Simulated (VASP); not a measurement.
The system is HoTe.

```
Ho Te
1.0
     0.00000    3.04500    3.04500
     3.04500    0.00000    3.04500
     3.04500    3.04500    0.00000
Ho Te
1 1
Direct
  0.00000 0.00000 0.00000
  0.50000 0.50000 0.50000
```

Base run:

- Program: VASP 6.6.1
- Functional: LDA
- Potentials or basis: VASP PAW PBE potentials, release 64 (Ho, Te)
- Cutoff: 600 eV
- k mesh: 6 × 6 × 6
- Occupations: fermi-dirac, width 0.05 eV
- Spin: collinear spin, ferromagnetic start
- Starting moments: [5.2, 0.0] μB

Its results: pressure -0.2 GPa; net moment 3.31 μB per cell; site moments Ho +3.32; Te -0.01 μB.

Task: The run is repeated on the same cell with these changes: k mesh from 6 × 6 × 6 to 3 × 3 × 3. What comes out?

Result: Pressure -0.4 GPa; net moment 3.44 μB per cell; site moments Ho +3.39; Te +0.01 μB.

Caveats: some runs use coarse meshes; the magnetic or orbital state may not be the lowest; the PAW data sets were made with another functional, which shifts forces and pressure a little.

Of two timed runs behind this (LDA single point; inputs of 2 atoms), the shorter took 27 s of wall time and the longer 84 s, on one MPI rank of AMD EPYC 7R13 (Zen 3). Launch command: `mpirun -np 1 vasp_std > vasp.out`. The hosts were shared with other jobs.
